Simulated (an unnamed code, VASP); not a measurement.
CO2 in VASP and in the unnamed code

```
C O
1.0
     4.78455    0.00000    0.00000
     0.00000    6.31554    0.00000
     0.00000    0.00000    5.67889
C O
4 8
Direct
  0.50000 0.85300 0.75000
  0.00000 0.35300 0.75000
  0.00000 0.64700 0.25000
  0.50000 0.14700 0.25000
  0.70097 0.14633 0.13358
  0.29903 0.14633 0.36642
  0.79903 0.64633 0.13358
  0.20097 0.35367 0.86642
  0.20097 0.64633 0.36642
  0.79903 0.35367 0.63358
  0.70097 0.85367 0.63358
  0.29903 0.85367 0.86642
```

Alike in both runs: task relaxation of cell and atoms; functional PBE; dispersion D3(BJ); k mesh 4 × 4 × 4; occupations gaussian, width 0.02 eV; no spin polarisation.

|  | VASP | unnamed code |
| --- | --- | --- |
| version | VASP 6.6.1 | unnamed code |
| potentials or method | VASP PAW PBE potentials, release 64 (C, O) | scalar-relativistic, plane waves, PAW |
| plane-wave cutoff (eV) | 600 | 420 |
| valence electrons in the cell | 64 | 64 |

```tsv
	VASP	unnamed code	unnamed code less VASP
gap on the k mesh at the Fermi level, each at its own relaxed structure (eV)	6.53	6.56	+0.024
relaxed volume (Å³/atom)	15.36	16.14	+0.771
relaxed length of the cell vector where the two differ most in proportion (Å)	4.852	4.974	+0.1227
```

One of these differences is far larger than is usual between the two programs; its cause wasn't traced.

Noted on VASP's run: the standard files for N, O and F lose accuracy on very short bonds.

Time and hardware:

- unnamed code: 197 s of wall time on 2 threads of an Arm Neoverse N1, started by `dft run input.yaml --threads 2 --pin off --max-ram 5120MiB --backend cpu --events-out ev --progress --plain --runs-dir out`.

Each run was timed once on a shared host, so it is rough. The unnamed code's time covers its whole relaxation, of 17 steps. The unnamed code was a development build.
